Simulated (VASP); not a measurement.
# CmAs (Pm-3m) in VASP: a series of runs, part 2 of 2

VASP 6.6.1. The steps go on from the part before.

**4. Single point, PBE, collinear spin (24.34 Å³/atom)**

This run uses another cell than the first one, of 24.34 Å³/atom.

INCAR reads:

```
SYSTEM = CmAs
PREC = Accurate ; ENCUT = 520
EDIFF = 1E-7 ; ISMEAR = 0
SIGMA = 0.05 ; LREAL = .False.
LASPH = .True. ; NELM = 150
ALGO = Fast ; ISIF = 2
LWAVE = .False. ; LCHARG = .False.
ISPIN = 2 ; MAGMOM = 7.47 0
LORBIT = 11 ; LMAXMIX = 6
GGA = PE ; NBANDS = 22
```

KPOINTS reads:

```
regular mesh
0
Gamma
  6 6 6
  0 0 0
```

POSCAR reads:

```
CmAs
1.0
    3.6512190449      0.0000000000      0.0000000000
    0.0000000000      3.6512190449      0.0000000000
    0.0000000000      0.0000000000      3.6512190449
Cm As
1 1
Direct
    0.0000000000      0.0000000000      0.0000000000
    0.5000000000      0.5000000000      0.5000000000
```

Potentials or basis: VASP PAW PBE potentials, release 64 (Cm, As).

Launch:

```
$ cat potpaw_PBE.64/Cm/POTCAR potpaw_PBE.64/As/POTCAR > POTCAR
$ mpirun -np 1 vasp_std > vasp.out
```

OUTCAR:

```text
SYSTEM = CmAs
   PREC = Accurate
   ENCUT = 520
   EDIFF = 1E-7
   ISMEAR = 0
   LREAL = .False.
   LASPH = .True.
   NELM = 150
   ISIF = 2
   ISPIN = 2
   LORBIT = 11
   GGA = PE

 ion  position               nearest neighbor table
   1  0.000  0.000  0.000-   2 3.16   2 3.16   2 3.16   2 3.16   2 3.16   2 3.16   2 3.16   2 3.16

   2  0.500  0.500  0.500-   1 3.16   1 3.16   1 3.16   1 3.16   1 3.16   1 3.16   1 3.16   1 3.16

  LATTYP: Found a simple cubic cell.
 ALAT       =     3.6512190449

  Lattice vectors:

 A1 = (   3.6512190449,   0.0000000000,   0.0000000000)
 A2 = (   0.0000000000,   3.6512190449,   0.0000000000)
 A3 = (   0.0000000000,   0.0000000000,   3.6512190449)

Analysis of symmetry for initial positions (statically):
=====================================================================
 Subroutine PRICEL returns:
 Original cell was already a primitive cell.

 Routine SETGRP: Setting up the symmetry group for a
 simple cubic supercell.

 Subroutine GETGRP returns: Found 48 space group operations
 (whereof 48 operations were pure point group operations)
 out of a pool of 48 trial point group operations.

The static configuration has the point symmetry O_h .

Analysis of symmetry for dynamics (positions and initial velocities):
=====================================================================
 Subroutine PRICEL returns:
 Original cell was already a primitive cell.

 Routine SETGRP: Setting up the symmetry group for a
 simple cubic supercell.

 Subroutine GETGRP returns: Found 48 space group operations
 (whereof 48 operations were pure point group operations)
 out of a pool of 48 trial point group operations.

The dynamic configuration has the point symmetry O_h .

Analysis of structural, dynamic, and magnetic symmetry:
=====================================================================
[... 149 lines left out ...]
  ext. energy  EPLUGINS =         0.00000000
  ---------------------------------------------------
  free energy    TOTEN  =       -24.31203923 eV

  energy without entropy =      -24.31150774  energy(sigma->0) =      -24.31177348

 E-fermi :   8.4145     XC(G=0): -10.8969

 val. band max:        8.3483022836   @ k =   0.1667   0.1667   0.0000
 cond. band min:       8.4602819816   @ k =   0.5000   0.1667   0.0000
 fundamental gap:      0.1119796980
 Fermi energy:         8.4145209558

 spin component 1

 k-point     1 :       0.0000    0.0000    0.0000
  band No.  band energies     occupation
      1     -43.6786      1.00000
      2     -13.3341      1.00000
      3     -13.3341      1.00000
      4     -13.3341      1.00000
      5      -3.1602      1.00000
      6       5.4582      1.00000
[... 489 lines left out ...]
     21      16.3748      0.00000
     22      16.4246      0.00000
 Fermi energy:         8.4145209558

 spin component 2

 k-point     1 :       0.0000    0.0000    0.0000
  band No.  band energies     occupation
      1     -39.9874      1.00000
      2     -10.6036      1.00000
      3     -10.6036      1.00000
      4     -10.6036      1.00000
      5      -3.1393      1.00000
      6       8.0410      1.00000
[... 489 lines left out ...]
     21      17.5316      0.00000
     22      17.5327      0.00000

------------------------ aborting loop because EDIFF is reached ----------------------------------------

  FORCE on cell =-STRESS in cart. coord.  units (eV):
  Direction    XX          YY          ZZ          XY          YZ          ZX
  --------------------------------------------------------------------------------------
  -------------------------------------------------------------------------------------
  Total       -0.7036048     -0.7036048     -0.7036048      0.0000000      0.0000000     -0.0000000
  in kB      -23.1593135    -23.1593135    -23.1593135      0.0000000      0.0000000     -0.0000000
  external PRESSURE =     -23.1593135 kB  Pullay stress =       0.0000000 kB

 VOLUME and BASIS-vectors are now :
 -----------------------------------------------------------------------------
  energy-cutoff  :      520.00
  volume of cell :       48.68
      direct lattice vectors                 reciprocal lattice vectors
     3.651219045  0.000000000  0.000000000     0.273881131  0.000000000  0.000000000
     0.000000000  3.651219045  0.000000000     0.000000000  0.273881131  0.000000000
     0.000000000  0.000000000  3.651219045     0.000000000  0.000000000  0.273881131

 POSITION                                       TOTAL-FORCE (eV/Angst)
 -----------------------------------------------------------------------------------
      0.00000      0.00000      0.00000         0.000000      0.000000      0.000000
      1.82561      1.82561      1.82561         0.000000      0.000000      0.000000
 -----------------------------------------------------------------------------------
    total drift:                               -0.000000      0.000000     -0.000000

  FREE ENERGIE OF THE ION-ELECTRON SYSTEM (eV)
  ---------------------------------------------------
  free  energy   TOTEN  =       -24.3120392306 eV

  energy  without entropy=      -24.3115077389  energy(sigma->0) =      -24.31177348

 total charge

# of ion       s       p       d       f       tot
--------------------------------------------------
    1        2.167   6.245   0.687   7.048  16.147
    2        1.225   1.537   0.020   0.000   2.782
--------------------------------------------------
tot          3.392   7.782   0.707   7.048  18.929

 magnetization (x)

# of ion       s       p       d       f       tot
--------------------------------------------------
    1        0.038  -0.094   0.217   6.593   6.753
    2        0.001  -0.122   0.006   0.000  -0.115
--------------------------------------------------
tot          0.039  -0.216   0.223   6.593   6.638
```

stdout:

```text
POSCAR found type information on POSCAR CmAs
 POSCAR found :  2 types and       2 ions
 scaLAPACK will be used
 LDA part: xc-table for (Slater+PW92), standard interpolation
 POSCAR, INCAR and KPOINTS ok, starting setup
 FFT: planning ... GRIDC
 FFT: planning ... GRID_SOFT
 FFT: planning ... GRID
 WAVECAR not read
 entering main loop
 num prob RMM:  25    -0.243120390825E+02   -0.24583E-06   -0.36228E-06  2311   0.697E-03    0.873E-03
 num prob  num prob  num prob  num prob  num prob  num prob RMM:  28    -0.243120391562E+02   -0.12993E-06   -0.94743E-07  1702   0.318E-03    0.121E-03
 num prob  num prob  num prob RMM:  29    -0.243120392306E+02   -0.74396E-07   -0.63013E-07  1482   0.227E-03
```

Wall time 52 s (1 thread of Intel Xeon 6975P-C (Granite Rapids), shared host); peak memory 0.21 GiB.

Results:

- Free energy: -24.3120 eV
- Pressure: -2.3 GPa
- Band gap on the k mesh: zero (filled and empty bands overlap)
- Net moment: 6.97 μB per cell
- Site moments: Cm +6.75; As -0.12 μB
- Valence electrons inside the program's atomic spheres: Cm 16.15; As 2.78

Levels at points of the mesh, in eV from the Fermi level:
Spin up:
| k point | band 13 | band 14 | band 15 | band 16 | band 17 | band 18 |
| --- | --- | --- | --- | --- | --- | --- |
| (0.00, 0.00, 0.00) | -1.19 | -1.19 | 0.82 | 0.82 | 0.82 | 1.69 |
| (0.50, 0.00, 0.00) | -2.62 | -1.01 | -1.01 | -0.27 | 4.86 | 5.34 |
| (0.50, 0.50, 0.00) | -1.95 | -1.95 | -1.43 | 1.77 | 2.07 | 2.07 |
| (0.50, 0.50, 0.50) | -2.68 | -2.68 | -2.45 | 4.89 | 4.89 | 4.89 |
Spin down:
```csv
k point,band 4,band 5,band 6,band 7,band 8,band 9,band 10,band 11,band 12,band 13
"(0.00, 0.00, 0.00)",-19.02,-11.55,-0.37,-0.37,-0.37,0.05,0.05,0.97,0.97,0.97
"(0.50, 0.00, 0.00)",-18.94,-9.88,-5.16,-0.75,-0.75,0.54,0.82,0.96,0.96,1.00
"(0.50, 0.50, 0.00)",-18.89,-10.10,-2.49,-2.49,-0.27,-0.22,0.89,0.89,1.29,1.29
"(0.50, 0.50, 0.50)",-19.44,-9.16,-3.96,-3.96,-3.96,0.96,0.96,0.96,1.27,1.27
```

Caveat: the magnetic or orbital state may not be the lowest; spin-orbit coupling is left out, which moves the levels of the heavy elements.

**5. Summary**

```tsv
level	cell	k mesh	gap on the mesh (eV)	pressure (GPa)	moment (μB)
PBE	a = 3.679 Å, 2 atoms	6 × 6 × 6	none	-3.7	6.97
r2SCAN	a = 3.692 Å, 2 atoms	10 × 10 × 10	none	-5.2	7.00
PBE	a = 3.651 Å, 2 atoms	6 × 6 × 6	none	-2.3	6.97
```

Alike in all rows: task single point; potentials or basis VASP PAW PBE potentials, release 64 (Cm, As); spin collinear; cutoff (eV) 520; smearing gaussian 0.05 eV.

Caveats: the magnetic or orbital state may not be the lowest; spin-orbit coupling is left out, which moves the levels of the heavy elements; the cell stands under tension (at least some runs); the PAW data sets were made with another functional, which shifts forces and pressure a little (at least some runs).

Absolute energies hang on the potentials; compare differences alone.

The gap in the log of VASP goes by the Fermi energy; the results here count the filled bands.